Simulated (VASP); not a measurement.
Set up this calculation in VASP 6.6.1, as the native input.

| Property | Result |
| --- | --- |
| Task | single point |
| Functional | LDA |
| Potentials or basis | VASP PAW LDA potentials, release 64 (Mg, Pb_d, N) |
| Cutoff | 520 eV |
| k mesh | 9 × 9 × 4 |
| Occupations | gaussian, width 0.05 eV |
| Spin | no spin polarisation |
| Dipole correction | no |
| Further INCAR settings | ALGO = Normal; EDIFF = 1e-06; NBANDS = 28 |

The structure of MgPb2N2 lies in POSCAR:

```
MgPb2N2
1.0
    3.3917442120      0.0000000000      0.0000000000
   -1.6958721060      2.9373366507     -0.0660900746
    0.0000000000     -0.2077866006      9.2349600287
Mg Pb N
1 2 2
Direct
    0.0000000000      0.0000000000      0.0000000000
    0.6666666667      0.3333333333      0.2865500000
    0.3333333333      0.6666666667      0.7134500000
    0.6666666667      0.3333333333      0.8618210000
    0.3333333333      0.6666666667      0.1381790000
```

This cell differs from its parent crystal: strain -0.0450 x Voigt [0, 0, 0, 1, 0, 0].

The input as run:

INCAR

```
PREC = Accurate
ENCUT = 520
EDIFF = 1E-6
ISMEAR = 0
SIGMA = 0.05
LREAL = False
LASPH = True
NELM = 100
ALGO = Normal
ISIF = 2
LWAVE = False
LCHARG = False
GGA = CA
NBANDS = 28
```

KPOINTS

```
Automatic mesh
0
Gamma
  9 9 4
```

Potentials or basis: VASP PAW LDA potentials, release 64 (Mg, Pb_d, N).

The run is started by

```bash
$ cat potpaw_LDA.64/Mg/POTCAR potpaw_LDA.64/Pb_d/POTCAR potpaw_LDA.64/N/POTCAR > POTCAR
$ mpirun -np 1 vasp_std > vasp.out
```

It gave:

```json
{
 "Pressure": "-6.2 GPa",
 "Largest force": "0.559 eV/Å",
 "Band gap on the k mesh": "0.61 eV"
}
```

Caveat: the cell differs from its parent crystal (strain -0.0450 x Voigt [0, 0, 0, 1, 0, 0]); the cell stands under tension; spin-orbit coupling is left out, which moves the levels of the heavy elements.

Wall time 2.8 min on 1 thread of AMD EPYC 9R45 96-Core Processor (Zen 5), on a shared host, peak memory 0.31 GiB.
